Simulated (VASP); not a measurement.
# Ir (Fm-3m) in VASP: elastic constants with LDA

Aim: the elastic constants of Ir with LDA.

Program: VASP 6.6.1. These are calculated values, not measurements. Logs are shortened: lines on timing, memory, paths and dates and some standing lists are left out, and cuts for length are marked.

### Step 1. The cell of the first run

Symmetry: Fm-3m, No. 225, cubic system. The conventional cell has a = 3.806 Å, b = 3.806 Å, c = 3.806 Å, α = 90.00°, β = 90.00°, γ = 90.00°. Within 3.5 Å of Ir (site symmetry m-3m) lie 12 Ir at 2.69 Å.

### Step 2. Elastic constants, LDA

INCAR reads:

```
SYSTEM = Ir
ALGO = Normal
EDIFF = 1E-8
ENCUT = 600
GGA = CA
IBRION = 6
ISIF = 3
ISMEAR = -1
LASPH = .True.
LCHARG = .True.
LREAL = .False.
LWAVE = .False.
NBANDS = 10
NELM = 100
NFREE = 2
NSW = 1
POTIM = 0.015
PREC = Accurate
SIGMA = 0.1
```

KPOINTS reads:

```
k-points
0
Gamma
  24 24 24
  0 0 0
```

POSCAR reads:

```
Ir
1.0
    0.0000000000      1.9028740553      1.9028740553
    1.9028740553      0.0000000000      1.9028740553
    1.9028740553      1.9028740553      0.0000000000
Ir
1
Direct
    0.0000000000      0.0000000000      0.0000000000
```

Potentials or basis: VASP PAW LDA potentials, release 64 (Ir).

On the command line:

```
$ cat potpaw_LDA.64/Ir/POTCAR > POTCAR
$ mpirun -np 1 vasp_std > vasp.out
```

OUTCAR:

```text
SYSTEM = Ir
   EDIFF = 1E-8
   ENCUT = 600
   GGA = CA
   IBRION = 6
   ISIF = 3
   ISMEAR = -1
   LASPH = .True.
   LREAL = .False.
   NELM = 100
   NFREE = 2
   NSW = 1
   POTIM = 0.015
   PREC = Accurate

 ion  position               nearest neighbor table
   1  0.000  0.000  0.000-

  LATTYP: Found a face centered cubic cell.
 ALAT       =     3.8057481106

  Lattice vectors:

 A1 = (   0.0000000000,   1.9028740553,   1.9028740553)
 A2 = (   1.9028740553,   0.0000000000,   1.9028740553)
 A3 = (   1.9028740553,   1.9028740553,   0.0000000000)

Analysis of symmetry for initial positions (statically):
=====================================================================
 Subroutine PRICEL returns:
 Original cell was already a primitive cell.

 Routine SETGRP: Setting up the symmetry group for a
 face centered cubic supercell.

 Subroutine GETGRP returns: Found 48 space group operations
 (whereof 48 operations were pure point group operations)
 out of a pool of 48 trial point group operations.

The static configuration has the point symmetry O_h .

Analysis of symmetry for dynamics (positions and initial velocities):
=====================================================================
 Subroutine PRICEL returns:
 Original cell was already a primitive cell.

 Routine SETGRP: Setting up the symmetry group for a
 face centered cubic supercell.

 Subroutine GETGRP returns: Found 48 space group operations
 (whereof 48 operations were pure point group operations)
 out of a pool of 48 trial point group operations.

The dynamic configuration has the point symmetry O_h .

 Subroutine INISYM returns: Found 48 space group operations
 (whereof 48 operations are pure point group operations),
 and found     1 'primitive' translations

----------------------------------------------------------------------------------------

                                     Primitive cell

  volume of cell :      13.7803

  direct lattice vectors                    reciprocal lattice vectors
     0.000000000  1.902874055  1.902874055    -0.262760427  0.262760427  0.262760427
     1.902874055  0.000000000  1.902874055     0.262760427 -0.262760427  0.262760427
     1.902874055  1.902874055  0.000000000     0.262760427  0.262760427 -0.262760427

  length of vectors
     2.691070296  2.691070296  2.691070296     0.455114410  0.455114410  0.455114410

  position of ions in fractional coordinates (direct lattice)
     0.000000000  0.000000000  0.000000000

  ion indices of the primitive-cell ions
   primitive index   ion index
                 1           1

----------------------------------------------------------------------------------------

 KPOINTS: k-points

Automatic generation of k-mesh.
 Grid dimensions read from file:
 generate k-points for:   24   24   24

 Generating k-lattice:

  Cartesian coordinates                     Fractional coordinates (reciprocal lattice)
    -0.010948351  0.010948351  0.010948351     0.041666667  0.000000000  0.000000000
     0.010948351 -0.010948351  0.010948351     0.000000000  0.041666667  0.000000000
[... 98 lines left out ...]

 number of electron       9.0000000 magnetization

 Free energy of the ion-electron system (eV)
  ---------------------------------------------------
  ext. energy  EPLUGINS =         0.00000000
  ---------------------------------------------------
  free energy    TOTEN  =       -10.33775176 eV

  energy without entropy =      -10.30832960  energy(sigma->0) =      -10.32304068

------------------------ aborting loop because EDIFF is reached ----------------------------------------

  FORCE on cell =-STRESS in cart. coord.  units (eV):
  Direction    XX          YY          ZZ          XY          YZ          ZX
  --------------------------------------------------------------------------------------
  -------------------------------------------------------------------------------------
  Total        0.4063012      0.4063012      0.4063012      0.0000000      0.0000000      0.0000000
  in kB       47.2387700     47.2387700     47.2387700      0.0000000      0.0000000      0.0000000
  external PRESSURE =      47.2387700 kB  Pullay stress =       0.0000000 kB
[... 86 lines left out ...]
  FREE ENERGIE OF THE ION-ELECTRON SYSTEM (eV)
  ---------------------------------------------------
  free  energy   TOTEN  =       -10.3247068453 eV

  energy  without entropy=      -10.2959967808  energy(sigma->0) =      -10.31035181

[... ionic steps 4 to 12 ...]

--------------------------------------- Ionic step       13  -------------------------------------------

 number of electron       9.0000000 magnetization

------------------------ aborting loop because EDIFF is reached ----------------------------------------
[... 65 lines left out ...]
--------------------------------------- Ionic step       15  -------------------------------------------

 number of electron       9.0000000 magnetization

 Free energy of the ion-electron system (eV)
  ---------------------------------------------------
  ext. energy  EPLUGINS =         0.00000000
  ---------------------------------------------------
  free energy    TOTEN  =       -10.33775179 eV

  energy without entropy =      -10.30832954  energy(sigma->0) =      -10.32304067

 E-fermi :  10.7714     XC(G=0): -14.2914

 val. band max:       10.7643337299   @ k =  -0.3750   0.1667   0.0000
 cond. band min:      10.7739223381   @ k =  -0.4583   0.4167   0.0833
 fundamental gap:      0.0095886082
 Fermi energy:        10.7714151910

 k-point     1 :       0.0000    0.0000    0.0000
  band No.  band energies     occupation
      1      -0.6110      2.00000
      2       6.7038      2.00000
      3       6.7038      2.00000
      4       6.7038      2.00000
      5       9.5459      1.99999
      6       9.5459      1.99999
      7      25.0663      0.00000
      8      30.7634      0.00000
      9      30.7634      0.00000
     10      30.7634      0.00000
[... 287 lines left out ...]
 k-point    24 :       0.4583    0.0417    0.0000
  band No.  band energies     occupation
      1       2.4576      2.00000
      2       6.5755      2.00000
      3       6.7177      2.00000
      4       9.1734      2.00000
      5      11.6708      0.00025
      6      11.7896      0.00008
      7      18.9550      0.00000
      8      24.9387      0.00000
      9      30.8207      0.00000
     10      31.1866      0.00000

 [... further k-points ...]

------------------------ aborting loop because EDIFF is reached ----------------------------------------

  FORCE on cell =-STRESS in cart. coord.  units (eV):
  Direction    XX          YY          ZZ          XY          YZ          ZX
  --------------------------------------------------------------------------------------
  -------------------------------------------------------------------------------------
  Total        0.4063285      0.4063285      0.4063285      0.0000000      0.0000000      0.0000000
  in kB       47.2419415     47.2419415     47.2419415      0.0000000      0.0000000      0.0000000
  external PRESSURE =      47.2419415 kB  Pullay stress =       0.0000000 kB
[... 16 lines left out ...]
  FREE ENERGIE OF THE ION-ELECTRON SYSTEM (eV)
  ---------------------------------------------------
  free  energy   TOTEN  =       -10.3377517871 eV

  energy  without entropy=      -10.3083295447  energy(sigma->0) =      -10.32304067

 INTERNAL STRAIN TENSORS FROM STRAINED CELLS
 ============================================

 INTERNAL STRAIN TENSOR FOR ION    1 for displacements in x,y,z  (eV/Angst):
          X           Y           Z          XY          YZ          ZX
  --------------------------------------------------------------------------------
  x     0.00000    -0.00000    -0.00000     0.00000    -0.00000     0.00000
  y     0.00000     0.00000     0.00000     0.00000     0.00000    -0.00000
  z    -0.00000     0.00000     0.00000     0.00000     0.00000    -0.00000

 INTERNAL STRAIN TENSORS FROM DISPLACED ATOMS
 ============================================

 INTERNAL STRAIN TENSOR FOR ION    1 for displacements in x,y,z  (eV/Angst):
          X           Y           Z          XY          YZ          ZX
  --------------------------------------------------------------------------------
  x     0.00000     0.00000     0.00000     0.00000     0.00000     0.00000
  y     0.00000     0.00000     0.00000     0.00000     0.00000     0.00000
  z     0.00000     0.00000     0.00000     0.00000     0.00000     0.00000

 Eigenvectors and eigenvalues of the dynamical matrix
 ----------------------------------------------------

   1 f/i=    0.000000 THz     0.000000 2PiTHz    0.000000 cm-1     0.000000 meV
             X         Y         Z           dx          dy          dz
      0.000000  0.000000  0.000000     1.000000    0.000000    0.000000

   2 f/i=    0.000000 THz     0.000000 2PiTHz    0.000000 cm-1     0.000000 meV
             X         Y         Z           dx          dy          dz
      0.000000  0.000000  0.000000     0.000000    1.000000    0.000000

   3 f/i=    0.000000 THz     0.000000 2PiTHz    0.000000 cm-1     0.000000 meV
             X         Y         Z           dx          dy          dz
      0.000000  0.000000  0.000000     0.000000    0.000000    1.000000

--------------------------------------------------------------------------------------------------------

 ELASTIC MODULI CONTR FROM IONIC RELAXATION (kBar)
 Direction    XX          YY          ZZ          XY          YZ          ZX
 --------------------------------------------------------------------------------
 XX           0.0000      0.0000      0.0000      0.0000      0.0000      0.0000
 YY           0.0000      0.0000      0.0000      0.0000      0.0000      0.0000
 ZZ           0.0000      0.0000      0.0000      0.0000      0.0000      0.0000
 XY           0.0000      0.0000      0.0000      0.0000      0.0000      0.0000
 YZ           0.0000      0.0000      0.0000      0.0000      0.0000      0.0000
 ZX           0.0000      0.0000      0.0000      0.0000      0.0000      0.0000
 --------------------------------------------------------------------------------

 TOTAL ELASTIC MODULI (kBar)
 Direction    XX          YY          ZZ          XY          YZ          ZX
 --------------------------------------------------------------------------------
 XX        6905.3689   2874.8316   2874.8316     -0.0000     -0.0000      0.0000
 YY        2874.8316   6905.3689   2874.8316      0.0000      0.0000      0.0000
 ZZ        2874.8316   2874.8316   6905.3689     -0.0000     -0.0000     -0.0000
 XY          -0.0000      0.0000     -0.0000   2979.1818      0.0000     -0.0000
 YZ          -0.0000      0.0000     -0.0000      0.0000   2979.1818      0.0000
 ZX           0.0000      0.0000     -0.0000     -0.0000      0.0000   2979.1818
 --------------------------------------------------------------------------------
```

Run time: 22 min. Hardware: 1 thread of Intel Xeon Platinum 8488C (Sapphire Rapids), shared host; peak memory 1.2 GiB.

Results:

| Item | Value |
| --- | --- |
| Elastic constants C11, C12, C44 | 695, 292, 298 GPa |
| Voigt bulk modulus | 427 GPa |

Elastic tensor in Voigt notation (GPa, in the Cartesian axes of the cell as first typed):
```
695 292 292   0   0   0
292 695 292   0   0   0
292 292 695   0   0   0
  0   0   0 298   0   0
  0   0   0   0 298   0
  0   0   0   0   0 298
```

Clamped-ion elastic tensor (GPa):
```
695 292 292   0   0   0
292 695 292   0   0   0
292 292 695   0   0   0
  0   0   0 298   0   0
  0   0   0   0 298   0
  0   0   0   0   0 298
```

Pressure term: the cell is under a pressure of 4.7 GPa, the mean of the first three numbers on the first "in kB" line of OUTCAR. By the convention of its IBRION = 6 tables, VASP leaves the pressure out of the nine constants of the upper-left block (C11, C12, …, C33). The slopes of stress against strain, which give the moduli and decide stability, include it. So 4.7 GPa was added to those nine, and the others, such as C44, are unchanged. That makes C11 695 GPa in place of 691, and the Voigt bulk modulus 427 GPa in place of 422. The table in the OUTCAR excerpt is as VASP printed it.

Caveat: the cell is under stress, which shifts elastic constants; spin-orbit coupling is left out, which moves the levels of the heavy elements.
